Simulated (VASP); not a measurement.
# LiAl2O3 (P-3m1) in VASP: relaxation of cell and atoms with PBE

Aim: the relaxation of cell and atoms of LiAl2O3 with PBE.

Everything below comes from runs of VASP 6.6.1. Logs are shortened: lines on timing, memory, paths and dates and some standing lists are left out, and cuts for length are marked.

**1. The cell of the first run**

Symmetry: P-3m1, No. 164, trigonal system. The conventional cell has a = 2.897 Å, b = 2.897 Å, c = 12.039 Å, α = 90.00°, β = 90.00°, γ = 120.00°. Li (site symmetry -3m) has 6 Li at 2.90 Å within 3.8 Å. Al (site symmetry 3m) has 6 O at 1.81 to 2.17 Å within 2.4 Å. O (site symmetry -3m) has 6 Al at 2.17 Å and 12 O at 2.65 to 2.90 Å within 2.9 Å. Within 2.4 Å of O (site symmetry 3m) lie 3 Al at 1.81 Å.

**2. Relaxation of cell and atoms, PBE**

Input file INCAR:

```
SYSTEM = LiAl2O3
ALGO = Normal
EDIFF = 1E-7
EDIFFG = -0.01
ENCUT = 910
GGA = PE
GGA_COMPAT = .FALSE.
IBRION = 2
ISIF = 3
ISMEAR = 0
LASPH = .TRUE.
LCHARG = .FALSE.
LREAL = .FALSE.
LWAVE = .FALSE.
NELM = 120
NELMIN = 4
NSW = 100
PREC = Accurate
SIGMA = 0.1
```

Input file KPOINTS:

```
k-points
0
G
  12 12 4
  0 0 0
```

Input file POSCAR:

```
LiAl2O3
1.0
    2.8974424010      0.0000000000      0.0000000000
   -1.4487212005      2.5092587253      0.0000000000
    0.0000000000      0.0000000000     12.0392503805
Li Al O
1 2 3
Direct
    0.0000000000      0.0000000000      0.5000000000
    0.6666666667      0.3333333333      0.1142379902
    0.3333333333      0.6666666667      0.8857620098
    0.0000000000      0.0000000000      0.0000000000
    0.3333333333      0.6666666667      0.1707026080
    0.6666666667      0.3333333333      0.8292973920
```

Potentials or basis: VASP PAW PBE potentials, release 64 (Li_sv, Al, O_h).

On the command line:

```
$ cat potpaw_PBE.64/Li_sv/POTCAR potpaw_PBE.64/Al/POTCAR potpaw_PBE.64/O_h/POTCAR > POTCAR
$ mpirun -np 1 vasp_std > vasp.out
```

OUTCAR:

```text
SYSTEM = LiAl2O3
   EDIFF = 1E-7
   EDIFFG = -0.01
   ENCUT = 910
   GGA = PE
   IBRION = 2
   ISIF = 3
   ISMEAR = 0
   LASPH = .TRUE.
   LREAL = .FALSE.
   NELM = 120
   NELMIN = 4
   NSW = 100
   PREC = Accurate

 ion  position               nearest neighbor table
   1  0.000  0.000  0.500-
   2  0.667  0.333  0.114-   5 1.81   5 1.81   5 1.81   4 2.17   4 2.17   4 2.17   3 3.22   3 3.22
                             3 3.22
   3  0.333  0.667  0.886-   6 1.81   6 1.81   6 1.81   4 2.17   4 2.17   4 2.17   2 3.22   2 3.22
                             2 3.22
   4  0.000  0.000  0.000-   2 2.17   3 2.17   2 2.17   3 2.17   2 2.17   3 2.17
   5  0.333  0.667  0.171-   2 1.81   2 1.81   2 1.81
   6  0.667  0.333  0.829-   3 1.81   3 1.81   3 1.81

  LATTYP: Found a hexagonal cell.
 ALAT       =     2.8974424010
 C/A-ratio  =     4.1551301853

  Lattice vectors:

 A1 = (   2.8974424010,   0.0000000000,   0.0000000000)
 A2 = (  -1.4487212005,   2.5092587253,   0.0000000000)
 A3 = (   0.0000000000,   0.0000000000,  12.0392503805)

Analysis of symmetry for initial positions (statically):
=====================================================================
 Subroutine PRICEL returns:
 Original cell was already a primitive cell.

 Routine SETGRP: Setting up the symmetry group for a
 hexagonal supercell.

 Subroutine GETGRP returns: Found 12 space group operations
 (whereof 12 operations were pure point group operations)
 out of a pool of 24 trial point group operations.

The static configuration has the point symmetry D_3d.

Analysis of symmetry for dynamics (positions and initial velocities):
=====================================================================
 Subroutine PRICEL returns:
 Original cell was already a primitive cell.

 Routine SETGRP: Setting up the symmetry group for a
 hexagonal supercell.

 Subroutine GETGRP returns: Found 12 space group operations
 (whereof 12 operations were pure point group operations)
 out of a pool of 24 trial point group operations.

The dynamic configuration has the point symmetry D_3d.

 Subroutine INISYM returns: Found 12 space group operations
 (whereof 12 operations are pure point group operations),
 and found     1 'primitive' translations

----------------------------------------------------------------------------------------

                                     Primitive cell

  volume of cell :      87.5306

  direct lattice vectors                    reciprocal lattice vectors
     2.897442401  0.000000000  0.000000000     0.345131969  0.199262035  0.000000000
    -1.448721201  2.509258725  0.000000000     0.000000000  0.398524070  0.000000000
     0.000000000  0.000000000 12.039250381     0.000000000  0.000000000  0.083061650

  length of vectors
     2.897442401  2.897442401 12.039250381     0.398524070  0.398524070  0.083061650

  position of ions in fractional coordinates (direct lattice)
     0.000000000  0.000000000  0.500000000
     0.666666667  0.333333333  0.114237990
     0.333333333  0.666666667  0.885762010
     0.000000000  0.000000000  0.000000000
     0.333333333  0.666666667  0.170702608
     0.666666667  0.333333333  0.829297392

  ion indices of the primitive-cell ions
   primitive index   ion index
                 1           1
                 2           2
                 3           3
                 4           4
                 5           5
                 6           6

----------------------------------------------------------------------------------------

 KPOINTS: k-points

Automatic generation of k-mesh.
 Grid dimensions read from file:
 generate k-points for:   12   12    4

 Generating k-lattice:

  Cartesian coordinates                     Fractional coordinates (reciprocal lattice)
     0.028760997  0.016605170  0.000000000     0.083333333  0.000000000  0.000000000
     0.000000000  0.033210339  0.000000000     0.000000000  0.083333333  0.000000000
     0.000000000  0.000000000  0.020765412     0.000000000  0.000000000  0.250000000

  Length of vectors
     0.033210339  0.033210339  0.020765412

  Shift w.r.t. Gamma in fractional coordinates (k-lattice)
     0.000000000  0.000000000  0.000000000

 Subroutine IBZKPT returns following result:
 ===========================================

 Found     69 irreducible k-points:

 Following reciprocal coordinates:
            Coordinates               Weight
  0.000000  0.000000  0.000000      1.000000
  0.083333 -0.000000  0.000000      6.000000
  0.166667 -0.000000  0.000000      6.000000
  0.250000  0.000000  0.000000      6.000000
  0.333333 -0.000000  0.000000      6.000000
  0.416667 -0.000000  0.000000      6.000000
[... 16 lines left out ...]
  0.166667 -0.000000  0.250000      6.000000
  0.000000  0.166667  0.250000      6.000000
 [... further k-points ...]
   k-points           NKPTS =     69   k-points in BZ     NKDIM =     69   number of bands    NBANDS=     17
   number of dos      NEDOS =    301   number of ions     NIONS =      6
   total plane-waves  NPLWV = 108000
   dimension x,y,z NGX =    30 NGY =   30 NGZ =  120
   dimension x,y,z NGXF=    60 NGYF=   60 NGZF=  240
   ions per type =               1   2   3
   NGX,Y,Z   is equivalent  to a cutoff of  17.21, 17.21, 16.57 a.u.
   NGXF,Y,Z  is equivalent  to a cutoff of  34.43, 34.43, 33.14 a.u.
 SYSTEM =  LiAl2O3
   PREC   = accura    normal or accurate (medium, high low for compatibility)
   ISTART =      0    job   : 0-new  1-cont  2-samecut
   ICHARG =      2    charge: 1-file 2-atom 10-const
   ISPIN  =      1    spin polarized calculation?
   LNONCOLLINEAR =      F non collinear calculations
   LSORBIT =      F    spin-orbit coupling
   LASPH  =      T    aspherical Exc in radial PAW
   ENCUT  =  910.0 eV  66.88 Ry    8.18 a.u.   7.13  7.13 29.61*2*pi/ulx,y,z
   NELM   =    120;   NELMIN=  4; NELMDL= -5     # of ELM steps
   EDIFF  = 0.1E-06   stopping-criterion for ELM
   LREAL  =      F    real-space projection
   EDIFFG = -.1E-01   stopping-criterion for IOM
   NSW    =    100    number of steps for IOM
   IBRION =      2    ionic relax: 0-MD 1-quasi-New 2-CG
   NFREE  =      1    steps in history (QN), initial steepest desc. (CG)
   ISIF   =      3    stress and relaxation
   ISYM   =      2    0-nonsym 1-usesym 2-fastsym
   POTIM  = 0.5000    time-step for ionic-motion
   TEBEG  =    0.0;   TEEND  =   0.0 temperature during run
   PSTRESS=    0.0 pullay stress
   NELECT =      27.0000    total number of electrons
   NUPDOWN=      -1.0000    fix difference up-down
   EMIN   =  10.00;   EMAX   =-10.00  energy-range for DOS
   EFERMI =   0.00;   METHOD = LEGACY
   ISMEAR =     0;   SIGMA  =   0.10  broadening in eV -4-tet -1-fermi 0-gaus
   EFERMI_NEDOS =   21; number of points for ismear=-14 and -15
   IALGO  =     38    algorithm
   IMIX   =      4    mixing-type and parameters
     AMIX     =   0.40;   BMIX     =  1.00
     AMIX_MAG =   1.60;   BMIX_MAG =  1.00
  volume/ion in A,a.u.               =      14.59        98.45
  Fermi-wavevector in a.u.,A,eV,Ry     =   1.106139  2.090299 16.647306  1.223542
  Thomas-Fermi vector in A             =   2.242635
   LORBIT       =      0    0 simple, 1 ext, 2 COOP (PROOUT), +10 PAW based schemes
   GGA     = PE    functional components
   LHFCALC =     F    Hartree Fock is set to
   AEXX    =    0.0000 exact exchange contribution
   IVDW    =     0    specifies the selected vdW correction
   LEPSILON=     F    determine dielectric tensor
   LRPA    =     F    only Hartree local field effects (RPA)
 conjugate gradient relaxation of ions
 non-spin polarized calculation
 Gauss-broadening in eV      SIGMA  =   0.10
  energy-cutoff  :      910.00
  volume of cell :       87.53
 maximum number of plane-waves:      5517
 NGX is ok and might be reduce to    30
   NGX = 15   NGY = 15   NGZ = 59

--------------------------------------- Ionic step        1  -------------------------------------------

 number of electron      27.0000008 magnetization

 Free energy of the ion-electron system (eV)
  ---------------------------------------------------
  ext. energy  EPLUGINS =         0.00000000
  ---------------------------------------------------
  free energy    TOTEN  =       -37.90079190 eV

  energy without entropy =      -37.89523504  energy(sigma->0) =      -37.89801347

------------------------ aborting loop because EDIFF is reached ----------------------------------------

  FORCE on cell =-STRESS in cart. coord.  units (eV):
  Direction    XX          YY          ZZ          XY          YZ          ZX
  --------------------------------------------------------------------------------------
  -------------------------------------------------------------------------------------
  Total       -0.1479132     -0.1479132     -0.1339425      0.0000000      0.0000000      0.0000000
  in kB       -2.7074337     -2.7074337     -2.4517110      0.0000000      0.0000000      0.0000000
  external PRESSURE =      -2.6221928 kB  Pullay stress =       0.0000000 kB
[... 101 lines left out ...]
  FREE ENERGIE OF THE ION-ELECTRON SYSTEM (eV)
  ---------------------------------------------------
  free  energy   TOTEN  =       -37.9009477049 eV

  energy  without entropy=      -37.8954103523  energy(sigma->0) =      -37.89817903

[... ionic steps 4 to 10 ...]

--------------------------------------- Ionic step       11  -------------------------------------------

 number of electron      27.0000002 magnetization

------------------------ aborting loop because EDIFF is reached ----------------------------------------
[... 75 lines left out ...]
--------------------------------------- Ionic step       13  -------------------------------------------

 number of electron      27.0000002 magnetization

 Free energy of the ion-electron system (eV)
  ---------------------------------------------------
  ext. energy  EPLUGINS =         0.00000000
  ---------------------------------------------------
  free energy    TOTEN  =       -37.90238296 eV

  energy without entropy =      -37.89669331  energy(sigma->0) =      -37.89953814

 E-fermi :   5.3291     XC(G=0):  -8.5449

 val. band max:        5.2834638620   @ k =   0.2500   0.1667   0.2500
 cond. band min:       5.3422459700   @ k =   0.0833  -0.0000   0.5000
 fundamental gap:      0.0587821081
 Fermi energy:         5.3291360439

 k-point     1 :       0.0000    0.0000    0.0000
  band No.  band energies     occupation
      1     -41.7171      2.00000
      2     -18.3500      2.00000
      3     -17.1910      2.00000
      4     -16.0651      2.00000
      5      -4.5722      2.00000
      6      -1.6904      2.00000
[... 457 lines left out ...]
      4     -15.9613      2.00000
      5      -4.4346      2.00000
      6      -2.7278      2.00000
[... 9 lines left out ...]
     16       7.0550      0.00000
     17       8.9290      0.00000

 [... further k-points ...]

------------------------ aborting loop because EDIFF is reached ----------------------------------------

  FORCE on cell =-STRESS in cart. coord.  units (eV):
  Direction    XX          YY          ZZ          XY          YZ          ZX
  --------------------------------------------------------------------------------------
  -------------------------------------------------------------------------------------
  Total       -0.0329923     -0.0329923      0.0274843      0.0000000      0.0000000     -0.0000000
  in kB       -0.6215654     -0.6215654      0.5177958      0.0000000      0.0000000     -0.0000000
  external PRESSURE =      -0.2417783 kB  Pullay stress =       0.0000000 kB
[... 21 lines left out ...]
  FREE ENERGIE OF THE ION-ELECTRON SYSTEM (eV)
  ---------------------------------------------------
  free  energy   TOTEN  =       -37.9023829640 eV

  energy  without entropy=      -37.8966933092  energy(sigma->0) =      -37.89953814

 reached required accuracy - stopping structural energy minimisation
```

Wall time 19 min (1 thread of AMD EPYC 9R45 (Zen 5), shared host); peak memory 0.46 GiB.

Results:

```yaml
Free_energy: -37.9024 eV
Relaxed_volume: 14.17 Å³/atom
Relaxed_cell: a = 2.897 Å, b = 2.897 Å, c = 11.702 Å, α = 90.00°, β = 90.00°, γ = 120.00°
Space_group_after_relaxing_to_0.1_Å: P-3m1 (No. 164)
Energy_gained_by_relaxing: 0.3 meV/atom
Ionic_steps: 13
Pressure_after_relaxing: 0.0 GPa
Largest_force_after_relaxing: 0.004 eV/Å
Band_gap_on_the_k_mesh: zero (an odd number of electrons rules out a gap without spin polarisation)
```

Forces in eV/Å, atoms in the order of the input:
```
Li   0.000  0.000  0.000
Al   0.000  0.000 -0.003
Al   0.000  0.000  0.003
O    0.000  0.000  0.000
O    0.000  0.000  0.004
O    0.000  0.000 -0.004
```

Step by step:
```
step  energy change (eV)  largest force (eV/Å)  pressure (GPa)  volume (Å³)
   1              0.0000                0.0129           -0.26        87.53
   2             -0.0001                0.0447            0.15        87.23
   3             -0.0002                0.0238           -0.01        87.35
   4             -0.0002                0.0159            0.00        87.29
   5             -0.0002                0.0374            0.02        87.23
   6             -0.0003                0.0370            0.02        87.21
   7             -0.0004                0.0360            0.02        87.15
   8             -0.0005                0.0340            0.02        87.02
   9             -0.0008                0.0307            0.03        86.77
  10             -0.0012                0.0243            0.03        86.27
  11             -0.0014                0.0344            0.05        85.27
  12             -0.0015                0.0207            0.02        85.17
  13             -0.0016                0.0036           -0.02        85.04
```

Final structure:
```
Li Al O
1.0
     2.89687    0.00000    0.00000
    -1.44843    2.50876    0.00000
     0.00000    0.00000   11.70166
Li Al O
1 2 3
Direct
  0.00000 0.00000 0.50000
  0.66667 0.33333 0.11753
  0.33333 0.66667 0.88247
  0.00000 0.00000 0.00000
  0.33333 0.66667 0.17561
  0.66667 0.33333 0.82439
```

Levels at points of the mesh, in eV from the Fermi level:
| k point | band 10 | band 11 | band 12 | band 13 | band 14 | band 15 | band 16 | band 17 |
| --- | --- | --- | --- | --- | --- | --- | --- | --- |
| (0.00, 0.00, 0.00) | -6.15 | -5.54 | -5.54 | -5.22 | -2.22 | 0.23 | 0.41 | 2.98 |
| (0.50, 0.00, 0.00) | -6.82 | -6.19 | -5.97 | -5.15 | 0.91 | 2.09 | 3.91 | 4.21 |
| (0.00, 0.00, 0.50) | -6.15 | -5.54 | -5.54 | -5.24 | -2.14 | -0.32 | 1.07 | 2.76 |
| (0.50, 0.00, 0.50) | -6.82 | -6.19 | -5.97 | -5.15 | 0.90 | 2.10 | 4.02 | 4.18 |

Caveat: an odd number of electrons without spin polarisation forces a metal; a magnetic or distorted state may lie lower.

The gap in the log of VASP goes by the Fermi energy; the results here count the filled bands.